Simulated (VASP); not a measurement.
# Nd2Sb2Rh (P4/mmm) in VASP: single point with PBE

Aim: the single point of Nd2Sb2Rh with PBE.

All numbers are computed with VASP 6.6.1; they aren't measurements. Logs are shortened: lines on timing, memory, paths and dates and some standing lists are left out, and cuts for length are marked.

## Step 1: The cell of the first run

It takes space group P4/mmm (No. 123, tetragonal). Conventional cell: a = 4.577 Å, b = 4.577 Å, c = 6.955 Å, α = 90.00°, β = 90.00°, γ = 90.00°. Nd (site symmetry mmm) has 4 Sb at 3.14 Å and 4 Nd at 3.24 Å and 4 Rh at 4.16 Å within 4.2 Å. Sb (site symmetry 4mm) has 1 Sb at 2.66 Å and 4 Nd at 3.14 Å and 4 Rh at 3.50 Å within 3.5 Å. Rh (site symmetry 4/mmm) has 8 Sb at 3.50 Å and 8 Nd at 4.16 Å and 4 Rh at 4.58 Å within 4.6 Å.

The cell was generated, and may not be a known phase.

## Step 2: Single point, PBE

File INCAR:

```
SYSTEM = Nd2Sb2Rh
ALGO = All
EDIFF = 1E-6
ENCUT = 690
GGA = PE
GGA_COMPAT = .FALSE.
ISEARCH = 1
ISIF = 2
ISMEAR = 0
KPAR = 4
LASPH = .TRUE.
LCHARG = .FALSE.
LMAXMIX = 6
LREAL = .FALSE.
LWAVE = .FALSE.
NBANDS = 34
NELM = 300
PREC = Accurate
SIGMA = 0.1
```

File KPOINTS:

```
k-points
0
G
  4 4 4
  0 0 0
```

File POSCAR:

```
Nd2Sb2Rh
1.0
    4.5773732428      0.0000000000      0.0000000000
    0.0000000000      4.5773732428      0.0000000000
    0.0000000000      0.0000000000      6.9549945151
Nd Sb Rh
2 2 1
Direct
    0.5000000000      0.0000000000      0.5000000000
    0.0000000000      0.5000000000      0.5000000000
    0.5000000000      0.5000000000      0.8090863662
    0.5000000000      0.5000000000      0.1909136338
    0.0000000000      0.0000000000      0.0000000000
```

Potentials or basis: VASP PAW PBE potentials, release 64 (Nd, Sb, Rh_pv).

Command:

```console
cat potpaw_PBE.64/Nd/POTCAR potpaw_PBE.64/Sb/POTCAR potpaw_PBE.64/Rh_pv/POTCAR > POTCAR
mpirun -np 4 vasp_std > vasp.out
```

OUTCAR:

```text
SYSTEM = Nd2Sb2Rh
   EDIFF = 1E-6
   ENCUT = 690
   GGA = PE
   ISIF = 2
   ISMEAR = 0
   LASPH = .TRUE.
   LREAL = .FALSE.
   NELM = 300
   PREC = Accurate

 ion  position               nearest neighbor table
   1  0.500  0.000  0.500-   3 3.14   4 3.14   3 3.14   4 3.14   2 3.24   2 3.24   2 3.24   2 3.24

   2  0.000  0.500  0.500-   3 3.14   4 3.14   3 3.14   4 3.14   1 3.24   1 3.24   1 3.24   1 3.24

   3  0.500  0.500  0.809-   4 2.66   2 3.14   1 3.14   1 3.14   2 3.14   5 3.50   5 3.50   5 3.50
                             5 3.50
   4  0.500  0.500  0.191-   3 2.66   2 3.14   1 3.14   1 3.14   2 3.14   5 3.50   5 3.50   5 3.50
                             5 3.50
   5  0.000  0.000  0.000-   3 3.50   4 3.50   3 3.50   4 3.50   3 3.50   4 3.50   3 3.50   4 3.50

  LATTYP: Found a simple tetragonal cell.
 ALAT       =     4.5773732428
 C/A-ratio  =     1.5194291892

  Lattice vectors:

 A1 = (   4.5773732428,   0.0000000000,   0.0000000000)
 A2 = (   0.0000000000,   4.5773732428,   0.0000000000)
 A3 = (   0.0000000000,   0.0000000000,   6.9549945151)

Analysis of symmetry for initial positions (statically):
=====================================================================
 Subroutine PRICEL returns:
 Original cell was already a primitive cell.

 Routine SETGRP: Setting up the symmetry group for a
 simple tetragonal supercell.

 Subroutine GETGRP returns: Found 16 space group operations
 (whereof 16 operations were pure point group operations)
 out of a pool of 16 trial point group operations.

The static configuration has the point symmetry D_4h.

Analysis of symmetry for dynamics (positions and initial velocities):
=====================================================================
 Subroutine PRICEL returns:
 Original cell was already a primitive cell.

 Routine SETGRP: Setting up the symmetry group for a
 simple tetragonal supercell.

 Subroutine GETGRP returns: Found 16 space group operations
 (whereof 16 operations were pure point group operations)
 out of a pool of 16 trial point group operations.

The dynamic configuration has the point symmetry D_4h.

 Subroutine INISYM returns: Found 16 space group operations
 (whereof 16 operations are pure point group operations),
 and found     1 'primitive' translations

----------------------------------------------------------------------------------------

                                     Primitive cell

  volume of cell :     145.7235

  direct lattice vectors                    reciprocal lattice vectors
     4.577373243  0.000000000  0.000000000     0.218465908  0.000000000  0.000000000
     0.000000000  4.577373243  0.000000000     0.000000000  0.218465908  0.000000000
     0.000000000  0.000000000  6.954994515     0.000000000  0.000000000  0.143781566

  length of vectors
     4.577373243  4.577373243  6.954994515     0.218465908  0.218465908  0.143781566

  position of ions in fractional coordinates (direct lattice)
     0.500000000  0.000000000  0.500000000
     0.000000000  0.500000000  0.500000000
     0.500000000  0.500000000  0.809086366
     0.500000000  0.500000000  0.190913634
     0.000000000  0.000000000  0.000000000

  ion indices of the primitive-cell ions
   primitive index   ion index
                 1           1
                 2           2
                 3           3
                 4           4
                 5           5

----------------------------------------------------------------------------------------

 KPOINTS: k-points

Automatic generation of k-mesh.
 Grid dimensions read from file:
 generate k-points for:    4    4    4

 Generating k-lattice:

  Cartesian coordinates                     Fractional coordinates (reciprocal lattice)
     0.054616477  0.000000000  0.000000000     0.250000000  0.000000000  0.000000000
     0.000000000  0.054616477  0.000000000     0.000000000  0.250000000  0.000000000
     0.000000000  0.000000000  0.035945391     0.000000000  0.000000000  0.250000000

  Length of vectors
     0.054616477  0.054616477  0.035945391

  Shift w.r.t. Gamma in fractional coordinates (k-lattice)
     0.000000000  0.000000000  0.000000000

 Subroutine IBZKPT returns following result:
 ===========================================

 Found     18 irreducible k-points:

 Following reciprocal coordinates:
            Coordinates               Weight
  0.000000  0.000000  0.000000      1.000000
  0.250000  0.000000  0.000000      4.000000
  0.500000  0.000000  0.000000      2.000000
  0.250000  0.250000  0.000000      4.000000
  0.500000  0.250000  0.000000      4.000000
  0.500000  0.500000  0.000000      1.000000
[... 10 lines left out ...]
  0.500000  0.250000  0.500000      4.000000
  0.500000  0.500000  0.500000      1.000000
   k-points           NKPTS =     18   k-points in BZ     NKDIM =     18   number of bands    NBANDS=     34
   number of dos      NEDOS =    301   number of ions     NIONS =      5
   total plane-waves  NPLWV =  96000
   dimension x,y,z NGX =    40 NGY =   40 NGZ =   60
   dimension x,y,z NGXF=    80 NGYF=   80 NGZF=  120
   ions per type =               2   2   1
   NGX,Y,Z   is equivalent  to a cutoff of  14.53, 14.53, 14.34 a.u.
   NGXF,Y,Z  is equivalent  to a cutoff of  29.06, 29.06, 28.68 a.u.
 SYSTEM =  Nd2Sb2Rh
   PREC   = accura    normal or accurate (medium, high low for compatibility)
   ISTART =      0    job   : 0-new  1-cont  2-samecut
   ICHARG =      2    charge: 1-file 2-atom 10-const
   ISPIN  =      1    spin polarized calculation?
   LNONCOLLINEAR =      F non collinear calculations
   LSORBIT =      F    spin-orbit coupling
   LASPH  =      T    aspherical Exc in radial PAW
   ENCUT  =  690.0 eV  50.71 Ry    7.12 a.u.   9.80  9.80 14.90*2*pi/ulx,y,z
   NELM   =    300;   NELMIN=  2; NELMDL= -5     # of ELM steps
   EDIFF  = 0.1E-05   stopping-criterion for ELM
   LREAL  =      F    real-space projection
   EDIFFG = 0.1E-04   stopping-criterion for IOM
   NSW    =      0    number of steps for IOM
   IBRION =     -1    ionic relax: 0-MD 1-quasi-New 2-CG
   NFREE  =      0    steps in history (QN), initial steepest desc. (CG)
   ISIF   =      2    stress and relaxation
   ISYM   =      2    0-nonsym 1-usesym 2-fastsym
   POTIM  = 0.5000    time-step for ionic-motion
   TEBEG  =    0.0;   TEEND  =   0.0 temperature during run
   PSTRESS=    0.0 pullay stress
   NELECT =      53.0000    total number of electrons
   NUPDOWN=      -1.0000    fix difference up-down
   EMIN   =  10.00;   EMAX   =-10.00  energy-range for DOS
   EFERMI =   0.00;   METHOD = LEGACY
   ISMEAR =     0;   SIGMA  =   0.10  broadening in eV -4-tet -1-fermi 0-gaus
   EFERMI_NEDOS =   21; number of points for ismear=-14 and -15
   IALGO  =     58    algorithm
   IMIX   =      4    mixing-type and parameters
     AMIX     =   0.40;   BMIX     =  1.00
     AMIX_MAG =   1.60;   BMIX_MAG =  1.00
  volume/ion in A,a.u.               =      29.14       196.68
  Fermi-wavevector in a.u.,A,eV,Ry     =   1.168576  2.208288 18.579707  1.365570
  Thomas-Fermi vector in A             =   2.305061
   LORBIT       =      0    0 simple, 1 ext, 2 COOP (PROOUT), +10 PAW based schemes
   GGA     = PE    functional components
   LHFCALC =     F    Hartree Fock is set to
   AEXX    =    0.0000 exact exchange contribution
   IVDW    =     0    specifies the selected vdW correction
   LEPSILON=     F    determine dielectric tensor
   LRPA    =     F    only Hartree local field effects (RPA)
 non-spin polarized calculation
 Gauss-broadening in eV      SIGMA  =   0.10
  energy-cutoff  :      690.00
  volume of cell :      145.72
 maximum number of plane-waves:      6024
 NGX is ok and might be reduce to    40

 number of electron      53.0000002 magnetization

 Free energy of the ion-electron system (eV)
  ---------------------------------------------------
  ext. energy  EPLUGINS =         0.00000000
  ---------------------------------------------------
  free energy    TOTEN  =       -23.95379223 eV

  energy without entropy =      -23.74489489  energy(sigma->0) =      -23.84934356

 E-fermi :   5.7133     XC(G=0): -10.0582

 val. band max:        5.7125621341   @ k =   0.2500   0.0000   0.5000
 cond. band min:       5.7173561307   @ k =   0.5000   0.0000   0.2500
 fundamental gap:      0.0047939966
 Fermi energy:         5.7132734954

 k-point     1 :       0.0000    0.0000    0.0000
  band No.  band energies     occupation
      1     -39.3378      2.00000
      2     -39.1235      2.00000
      3     -39.1235      2.00000
      4     -31.3907      2.00000
      5     -31.0345      2.00000
      6     -13.2727      2.00000
[... 26 lines left out ...]
     33       5.9085      0.00569
     34       5.9427      0.00128

 k-point     2 :       0.2500    0.0000    0.0000
  band No.  band energies     occupation
      1     -39.3378      2.00000
      2     -39.1237      2.00000
      3     -39.1235      2.00000
      4     -31.3388      2.00000
      5     -31.0868      2.00000
      6     -13.1331      2.00000
[... 26 lines left out ...]
     33       5.8997      0.00889
     34       5.9007      0.00857

 k-point     3 :       0.5000    0.0000    0.0000
  band No.  band energies     occupation
      1     -39.3378      2.00000
      2     -39.1239      2.00000
      3     -39.1235      2.00000
      4     -31.2138      2.00000
      5     -31.2124      2.00000
      6     -12.7821      2.00000
[... 26 lines left out ...]
     33       5.8822      0.01780
     34       5.9532      0.00073
[... 482 lines left out ...]
 k-point    17 :       0.5000    0.2500    0.5000
  band No.  band energies     occupation
      1     -39.3378      2.00000
      2     -39.1239      2.00000
      3     -39.1237      2.00000
      4     -31.2112      2.00000
      5     -31.2105      2.00000
      6     -13.4053      2.00000
[... 26 lines left out ...]
     33       5.9698      0.00031
     34       6.0401      0.00000

 k-point    18 :       0.5000    0.5000    0.5000
  band No.  band energies     occupation
      1     -39.3378      2.00000
      2     -39.1239      2.00000
      3     -39.1239      2.00000
      4     -31.2086      2.00000
      5     -31.2086      2.00000
      6     -13.6798      2.00000
[... 26 lines left out ...]
     33       5.9813      0.00017
     34       6.0070      0.00004

------------------------ aborting loop because EDIFF is reached ----------------------------------------

  FORCE on cell =-STRESS in cart. coord.  units (eV):
  Direction    XX          YY          ZZ          XY          YZ          ZX
  --------------------------------------------------------------------------------------
  -------------------------------------------------------------------------------------
  Total       -6.1085294     -6.1085294     -0.5847678      0.0000000      0.0000000      0.0000000
  in kB      -67.1611007    -67.1611007     -6.4293134      0.0000000      0.0000000      0.0000000
  external PRESSURE =     -46.9171716 kB  Pullay stress =       0.0000000 kB

 VOLUME and BASIS-vectors are now :
 -----------------------------------------------------------------------------
  energy-cutoff  :      690.00
  volume of cell :      145.72
      direct lattice vectors                 reciprocal lattice vectors
     4.577373243  0.000000000  0.000000000     0.218465908  0.000000000  0.000000000
     0.000000000  4.577373243  0.000000000     0.000000000  0.218465908  0.000000000
     0.000000000  0.000000000  6.954994515     0.000000000  0.000000000  0.143781566

 POSITION                                       TOTAL-FORCE (eV/Angst)
 -----------------------------------------------------------------------------------
      2.28869      0.00000      3.47750         0.000000     -0.000000     -0.000000
      0.00000      2.28869      3.47750         0.000000     -0.000000     -0.000000
      2.28869      2.28869      5.62719        -0.000000      0.000000     -0.624335
      2.28869      2.28869      1.32780         0.000000      0.000000      0.624335
      0.00000      0.00000      0.00000         0.000000     -0.000000     -0.000000
 -----------------------------------------------------------------------------------
    total drift:                                0.000000      0.000000     -0.000000

  FREE ENERGIE OF THE ION-ELECTRON SYSTEM (eV)
  ---------------------------------------------------
  free  energy   TOTEN  =       -23.9537922276 eV

  energy  without entropy=      -23.7448826650  energy(sigma->0) =      -23.84933745
```

It took 23 min on 4 MPI ranks of Intel Xeon Platinum 8259CL at 2.50GHz (Skylake/Cascade Lake), shared host; peak memory 0.53 GiB.

What came out:

```yaml
Free_energy: -23.9538 eV
Pressure: -4.7 GPa
Largest_force: 0.624 eV/Å
Band_gap_on_the_k_mesh: zero (an odd number of electrons rules out a gap without spin polarisation)
```

Forces on the atoms (eV/Å):
```
Nd   0.000  0.000  0.000
Nd   0.000  0.000  0.000
Sb   0.000  0.000 -0.624
Sb   0.000  0.000  0.624
Rh   0.000  0.000  0.000
```

Levels at points of the mesh, in eV from the Fermi level:
```tsv
k point	band 23	band 24	band 25	band 26	band 27	band 28	band 29	band 30	band 31	band 32
(0.00, 0.00, 0.00)	-0.41	-0.15	-0.15	-0.12	-0.11	-0.06	0.08	0.08	0.19	0.19
(0.50, 0.00, 0.00)	-0.19	-0.03	0.00	0.02	0.05	0.05	0.07	0.12	0.15	0.17
(0.50, 0.50, 0.00)	-0.22	-0.11	-0.10	-0.07	-0.07	0.12	0.12	0.19	0.19	0.22
(0.00, 0.00, 0.50)	-0.67	-0.50	-0.10	-0.03	0.00	0.00	0.09	0.09	0.22	0.22
(0.50, 0.00, 0.50)	-0.24	-0.19	-0.18	-0.03	0.02	0.06	0.11	0.13	0.14	0.17
(0.50, 0.50, 0.50)	-0.26	-0.23	-0.23	-0.23	-0.04	-0.04	0.02	0.13	0.25	0.25
```

Caveat: the stress differs along the axes, from -7 to -1 GPa; spin-orbit coupling is left out, which moves the levels of the heavy elements; semilocal functionals describe open f shells poorly, which spoils levels, moments and volumes. Spin polarisation is off, so any magnetic state and its effect on volume and gap are missing.
